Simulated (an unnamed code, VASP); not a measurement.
# One calculation of Ag, two programs

File INCAR:

```
SYSTEM = Ag
PREC = Accurate
ENCUT = 600
EDIFF = 1E-6
ISMEAR = 0
SIGMA = 0.1
LREAL = .FALSE.
LASPH = .TRUE.
NELM = 80
ALGO = Normal
ISIF = 3
LWAVE = .FALSE.
LCHARG = .FALSE.
GGA = PE
IBRION = 2
NSW = 80
EDIFFG = -0.05
```

File KPOINTS:

```
regular mesh
0
G
  12 12 2
  0 0 0
```

Contents of POSCAR:

```
Ag
1.0
    2.7357239291      0.0000000000      0.0000000000
   -1.3678619646      2.3692064203      0.0000000000
    0.0000000000      0.0000000000      8.9376459195
Ag
4
Direct
    0.0000000000      0.0000000000      0.0000000000
    0.3333333333      0.6666666667      0.2500000000
    0.0000000000      0.0000000000      0.5000000000
    0.6666666667      0.3333333333      0.7500000000
```

Input for the unnamed code:

```yaml
crystal:
  lattice:
    - [2.7357239291, 0.0, 0.0]
    - [-1.3678619646, 2.3692064203, 0.0]
    - [0.0, 0.0, 8.9376459195]
  atoms:
    - { symbol: Ag, position: [0.0, 0.0, 0.0] }
    - { symbol: Ag, position: [0.3333333333, 0.6666666667, 0.25] }
    - { symbol: Ag, position: [0.0, 0.0, 0.5] }
    - { symbol: Ag, position: [0.6666666667, 0.3333333333, 0.75] }
basis:
  ecutwfc: 420
kpoints:
  mp_grid: { grid: [12, 12, 2] }
hamiltonian:
  xc: pbe
scf:
  occupations: { method: gaussian, width: 0.1 }
output:
  forces: true
  stress: true
  eigenvalues: true
relax:
  adjacent_minimum: "off"
  f_tol: 0.05
  max_steps: 60
  cell: { stress_tol: 0.5 }
```

Alike in both runs: task relaxation of cell and atoms; functional PBE; k mesh 12 × 12 × 2; occupations gaussian, width 0.1 eV; no spin polarisation.

```csv
,VASP,unnamed code
version,VASP 6.6.1,unnamed code
potentials or method,"VASP PAW PBE potentials, release 64 (Ag)","scalar-relativistic, plane waves, PAW"
plane-wave cutoff (eV),600,420
valence electrons in the cell,44,76
```

The unnamed code gave:

```
gap on the k mesh at the Fermi level, each at its own relaxed structure (eV)  : none
relaxed volume (Å³/atom)                                                      : 17.93
relaxed length of the cell vector where the two differ most in proportion (Å) : 9.557
```

Question: What did VASP give for the same quantities?

Answer: gap on the k mesh at the Fermi level, each at its own relaxed structure (eV): none; relaxed volume (Å³/atom): 17.89; relaxed length of the cell vector where the two differ most in proportion (Å): 9.580.

A gap of «none» marks a metal or a gap that the smearing closes. VASP's potentials hold 44 valence electrons a cell and the unnamed code's 76, so a difference there can come from the potentials and not from the codes.

Noted on VASP's run: the volume moved by over 15 %.

Run times:

|  | unnamed code | VASP |
| --- | --- | --- |
| wall time | 21 s | not given |
| run on | 1 thread | 1 core |
| processor | Arm Neoverse V2 | AMD EPYC 9R45 (Zen 5) |
| launch command | `dft run input.yaml --threads 1 --pin off --max-ram 2560MiB --backend cpu --events-out ev --progress --plain --runs-dir out` | `mpirun -np 1 vasp_std > vasp.out` |

Each run was timed once on a host shared with other jobs, which can slow it. The unnamed code's time covers its whole relaxation, of 5 steps. The unnamed code was a development build.
